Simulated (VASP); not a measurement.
# CoSi2 (Amm2) in VASP: single point with PBE

Aim: the single point of CoSi2 with PBE.

All numbers are computed with VASP 6.6.1; they aren't measurements. Logs are shortened: lines on timing, memory, paths and dates and some standing lists are left out, and cuts for length are marked.

**1. The cell of the first run**

Symmetry: Amm2, No. 38, orthorhombic system. Conventional cell: a = 5.360 Å, b = 7.580 Å, c = 7.580 Å, α = 90.00°, β = 90.00°, γ = 90.00°. Within 3.0 Å of Co (site symmetry mm2) lie 8 Si at 2.24 to 2.40 Å. Within 3.1 Å of Co (site symmetry mm2) lie 8 Si at 2.32 Å. Co (site symmetry m) has 8 Si at 2.32 Å within 3.1 Å. Si (site symmetry m) has 4 Co at 2.32 to 2.40 Å and 6 Si at 2.68 Å within 3.1 Å. Within 3.0 Å of Si (site symmetry m) lie 4 Co at 2.24 to 2.32 Å and 6 Si at 2.68 Å. Si (site symmetry 1) has 4 Co at 2.32 Å and 6 Si at 2.68 Å within 3.1 Å.

**2. Single point, PBE (atom 1 (Co) moved -0.100 Å towards its neighbour atom 2 (Co) at 3.790 Å)**

File INCAR:

```
PREC = Accurate
ENCUT = 520
EDIFF = 1E-7
ISMEAR = 0
SIGMA = 0.15
LREAL = False
LASPH = True
NELM = 60
ALGO = Fast
ISIF = 2
LWAVE = False
LCHARG = False
GGA = PE
NBANDS = 46
```

File KPOINTS:

```
regular mesh
0
Gamma
  10 10 10
```

File POSCAR:

```
CoSi2
1.0
    5.3598781157      0.0000000000      0.0000000000
    0.0000000000     -5.3598781157      0.0000000000
    0.0000000000      0.0000000000     -5.3598781157
Co Si
4 8
Direct
    0.5131925907      0.5131925907      1.0000000000
    0.0000000000      0.0000000000      1.0000000000
    0.0000000000      0.5000000000      0.5000000000
    0.5000000000      0.0000000000      0.5000000000
    0.2500000000      0.2500000000      0.2500000000
    0.7500000000      0.7500000000      0.2500000000
    0.7500000000      0.2500000000      0.7500000000
    0.2500000000      0.7500000000      0.7500000000
    0.7500000000      0.7500000000      0.7500000000
    0.2500000000      0.2500000000      0.7500000000
    0.2500000000      0.7500000000      0.2500000000
    0.7500000000      0.2500000000      0.2500000000
```

Potentials or basis: VASP PAW PBE potentials, release 64 (Co, Si).

Launch:

```
> cat potpaw_PBE.64/Co/POTCAR potpaw_PBE.64/Si/POTCAR > POTCAR
> mpirun -np 1 vasp_std > vasp.out
```

OUTCAR:

```text
PREC = Accurate
   ENCUT = 520
   EDIFF = 1E-7
   ISMEAR = 0
   LREAL = False
   LASPH = True
   NELM = 60
   ISIF = 2
   GGA = PE

 ion  position               nearest neighbor table
   1  0.513  0.513  0.000-   6 2.24   9 2.24   8 2.32   7 2.32  11 2.32  12 2.32   5 2.40  10 2.40

   2  0.000  0.000  0.000-   5 2.32   6 2.32   7 2.32   8 2.32   9 2.32  10 2.32  11 2.32  12 2.32

   3  0.000  0.500  0.500-   5 2.32   6 2.32   7 2.32   8 2.32   9 2.32  10 2.32  11 2.32  12 2.32
[... 5 lines left out ...]
   6  0.750  0.750  0.250-   1 2.24   2 2.32   3 2.32   4 2.32   9 2.68  11 2.68  12 2.68   9 2.68
                            12 2.68  11 2.68
   7  0.750  0.250  0.750-   2 2.32   3 2.32   4 2.32   1 2.32   9 2.68  10 2.68  12 2.68  12 2.68
                             9 2.68  10 2.68
   8  0.250  0.750  0.750-   2 2.32   3 2.32   4 2.32   1 2.32   9 2.68  10 2.68  11 2.68  11 2.68
                            10 2.68   9 2.68
   9  0.750  0.750  0.750-   1 2.24   2 2.32   3 2.32   4 2.32   6 2.68   7 2.68   8 2.68   6 2.68
                             7 2.68   8 2.68
  10  0.250  0.250  0.750-   2 2.32   3 2.32   4 2.32   1 2.40   5 2.68   7 2.68   8 2.68   5 2.68
                             8 2.68   7 2.68
  11  0.250  0.750  0.250-   2 2.32   3 2.32   4 2.32   1 2.32   5 2.68   6 2.68   8 2.68   8 2.68
                             5 2.68   6 2.68
  12  0.750  0.250  0.250-   2 2.32   3 2.32   4 2.32   1 2.32   5 2.68   6 2.68   7 2.68   7 2.68
                             6 2.68   5 2.68

  LATTYP: Found a simple cubic cell.
 ALAT       =     5.3598781157

  Lattice vectors:

 A1 = (   5.3598781157,   0.0000000000,   0.0000000000)
 A2 = (   0.0000000000,  -5.3598781157,   0.0000000000)
 A3 = (   0.0000000000,   0.0000000000,  -5.3598781157)

Analysis of symmetry for initial positions (statically):
=====================================================================
 Subroutine PRICEL returns:
 Original cell was already a primitive cell.

 Routine SETGRP: Setting up the symmetry group for a
 simple cubic supercell.

 Subroutine GETGRP returns: Found  4 space group operations
 (whereof  4 operations were pure point group operations)
 out of a pool of 48 trial point group operations.

The static configuration has the point symmetry C_2v.

Analysis of symmetry for dynamics (positions and initial velocities):
=====================================================================
 Subroutine PRICEL returns:
 Original cell was already a primitive cell.

 Routine SETGRP: Setting up the symmetry group for a
 simple cubic supercell.
[... 138 lines left out ...]
   EMIN   =  10.00;   EMAX   =-10.00  energy-range for DOS
   EFERMI =   0.00;   METHOD = LEGACY
   ISMEAR =     0;   SIGMA  =   0.15  broadening in eV -4-tet -1-fermi 0-gaus
   EFERMI_NEDOS =   21; number of points for ismear=-14 and -15
   IALGO  =     68    algorithm
   IMIX   =      4    mixing-type and parameters
     AMIX     =   0.40;   BMIX     =  1.00
     AMIX_MAG =   1.60;   BMIX_MAG =  1.00
  volume/ion in A,a.u.               =      12.83        86.59
  Fermi-wavevector in a.u.,A,eV,Ry     =   1.246684  2.355890 21.146444  1.554220
  Thomas-Fermi vector in A             =   2.380850
   LORBIT       =      0    0 simple, 1 ext, 2 COOP (PROOUT), +10 PAW based schemes
   GGA     = PE    functional components
   LHFCALC =     F    Hartree Fock is set to
   AEXX    =    0.0000 exact exchange contribution
   IVDW    =     0    specifies the selected vdW correction
   LEPSILON=     F    determine dielectric tensor
   LRPA    =     F    only Hartree local field effects (RPA)
 non-spin polarized calculation
 RMM-DIIS sequential band-by-band and
 Gauss-broadening in eV      SIGMA  =   0.15
  energy-cutoff  :      520.00
  volume of cell :      153.98
 maximum number of plane-waves:      4224
   NGX = 19   NGY = 19   NGZ = 19

 number of electron      67.9999982 magnetization

 Free energy of the ion-electron system (eV)
  ---------------------------------------------------
  ext. energy  EPLUGINS =         0.00000000
  ---------------------------------------------------
  free energy    TOTEN  =       -77.13486229 eV

  energy without entropy =      -77.08923692  energy(sigma->0) =      -77.11204960

 E-fermi :  10.0542     XC(G=0): -11.7360

 val. band max:       10.0537825935   @ k =   0.0000   0.4000   0.4000
 cond. band min:      10.0581682246   @ k =  -0.4000   0.1000   0.4000
 fundamental gap:      0.0043856311
 Fermi energy:        10.0541904599

 k-point     1 :       0.0000    0.0000    0.0000
  band No.  band energies     occupation
      1      -3.0439      2.00000
      2       1.0161      2.00000
      3       1.0173      2.00000
      4       1.0176      2.00000
      5       2.8856      2.00000
      6       2.8870      2.00000
[... 1165 lines left out ...]
     45      15.1775      0.00000
     46      15.2688      0.00000

 [... further k-points ...]

------------------------ aborting loop because EDIFF is reached ----------------------------------------

  FORCE on cell =-STRESS in cart. coord.  units (eV):
  Direction    XX          YY          ZZ          XY          YZ          ZX
  --------------------------------------------------------------------------------------
  -------------------------------------------------------------------------------------
  Total        0.0662071      0.0662071      0.1092891     -0.2184904      0.0000000      0.0000000
  in kB        0.6888907      0.6888907      1.1371632     -2.2734122      0.0000000      0.0000000
  external PRESSURE =       0.8383149 kB  Pullay stress =       0.0000000 kB

 VOLUME and BASIS-vectors are now :
 -----------------------------------------------------------------------------
  energy-cutoff  :      520.00
  volume of cell :      153.98
      direct lattice vectors                 reciprocal lattice vectors
     5.359878116  0.000000000  0.000000000     0.186571407  0.000000000  0.000000000
     0.000000000 -5.359878116  0.000000000     0.000000000 -0.186571407  0.000000000
     0.000000000  0.000000000 -5.359878116     0.000000000  0.000000000 -0.186571407

 POSITION                                       TOTAL-FORCE (eV/Angst)
 -----------------------------------------------------------------------------------
      2.75065     -2.75065      0.00000        -0.965632      0.965632      0.000000
      0.00000      0.00000      0.00000         0.099052     -0.099052      0.000000
      0.00000     -2.67994     -2.67994         0.099563      0.071094      0.000000
      2.67994      0.00000     -2.67994        -0.071094     -0.099563      0.000000
      1.33997     -1.33997     -1.33997         0.147719     -0.147719      0.123395
      4.01991     -4.01991     -1.33997         0.236067     -0.236067     -0.233694
      4.01991     -1.33997     -4.01991         0.016458     -0.018811     -0.001230
      1.33997     -4.01991     -4.01991         0.018811     -0.016458     -0.001230
      4.01991     -4.01991     -4.01991         0.236067     -0.236067      0.233694
      1.33997     -1.33997     -4.01991         0.147719     -0.147719     -0.123395
      1.33997     -4.01991     -1.33997         0.018811     -0.016458      0.001230
      4.01991     -1.33997     -1.33997         0.016458     -0.018811      0.001230
 -----------------------------------------------------------------------------------
    total drift:                                0.000012     -0.000012     -0.000002

  FREE ENERGIE OF THE ION-ELECTRON SYSTEM (eV)
  ---------------------------------------------------
  free  energy   TOTEN  =       -77.1348622878 eV

  energy  without entropy=      -77.0892369184  energy(sigma->0) =      -77.11204960
```

OSZICAR:

```text
N       E                     dE             d eps       ncg     rms          rms(c)
DAV:   1     0.463386918196E+03    0.46339E+03   -0.27597E+04 17112   0.151E+03
DAV:   2    -0.374596615808E+02   -0.50085E+03   -0.47925E+03 17124   0.352E+02
DAV:   3    -0.806421229079E+02   -0.43182E+02   -0.40902E+02 19872   0.118E+02
[... 10 lines left out ...]
RMM:  14    -0.771347992224E+02    0.24100E-03   -0.16324E-03 22579   0.244E-01    0.720E-02
RMM:  15    -0.771348574561E+02   -0.58234E-04   -0.54175E-04 26089   0.875E-02    0.638E-02
RMM:  16    -0.771348601694E+02   -0.27133E-05   -0.45689E-05 22449   0.374E-02    0.316E-02
RMM:  17    -0.771348627125E+02   -0.25431E-05   -0.19370E-05 21748   0.226E-02    0.815E-03
RMM:  18    -0.771348622472E+02    0.46534E-06   -0.77048E-06 26121   0.118E-02    0.352E-03
RMM:  19    -0.771348622878E+02   -0.40672E-07   -0.86595E-07 19461   0.408E-03
   1 F= -.77134862E+02 E0= -.77112050E+02  d E =-.456254E-01
```

Wall time 17 min (1 thread of Oxide Virtual Turin-like, shared host); peak memory 0.92 GiB.

Results:

| Property | Result |
| --- | --- |
| Free energy | -77.1349 eV |
| Pressure | 0.1 GPa |
| Largest force | 1.366 eV/Å |
| Band gap on the k mesh | zero (bands 34 and 35 overlap by 1.41 eV) |

Forces in eV/Å, atoms in the order of the input:
```
Co  -0.966  0.966  0.000
Co   0.099 -0.099  0.000
Co   0.100  0.071  0.000
Co  -0.071 -0.100  0.000
Si   0.148 -0.148  0.123
Si   0.236 -0.236 -0.234
Si   0.016 -0.019 -0.001
Si   0.019 -0.016 -0.001
Si   0.236 -0.236  0.234
Si   0.148 -0.148 -0.123
Si   0.019 -0.016  0.001
Si   0.016 -0.019  0.001
```

Caveat: the cell differs from its parent crystal (atom 1 (Co) moved -0.100 Å towards its neighbour atom 2 (Co) at 3.790 Å); the run has no spin polarisation; forces of over 1 eV/Å act on the atoms, so gaps and moduli don't describe the material at rest. Spin polarisation is off, so any magnetic state and its effect on volume and gap are missing.
